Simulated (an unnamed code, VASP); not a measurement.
One calculation of ZnBrF, two programs

```
Zn Br F
1.0
     1.73587    1.00221    5.25421
    -1.73587    1.00221    5.25421
     0.00000   -2.00441    5.25421
Zn Br F
1 1 1
Direct
  0.98536 0.98536 0.98536
  0.74955 0.74955 0.74955
  0.26509 0.26509 0.26509
```

Alike in both runs: task relaxation of cell and atoms; functional PBEsol; k mesh 9 × 9 × 9; occupations gaussian, width 0.02 eV; no spin polarisation.

|  | VASP | unnamed code |
| --- | --- | --- |
| version | VASP 6.6.1 | unnamed code |
| potentials or method | VASP PAW PBE potentials, release 64 (Zn, Br, F), cutoff 600 eV | scalar-relativistic, plane waves, PAW |
| valence electrons in the cell | 26 | 26 |

|  | VASP | unnamed code | unnamed code less VASP |
| --- | --- | --- | --- |
| gap on the k mesh at the Fermi level, each at its own relaxed structure (eV) | 1.62 | 1.66 | +0.043 |
| relaxed volume (Å³/atom) | 18.31 | 18.48 | +0.171 |
| relaxed length of the cell vector where the two differ most (Å) | 5.627 | 5.689 | +0.0621 |

VASP's potentials were made for PBE, not for PBEsol.
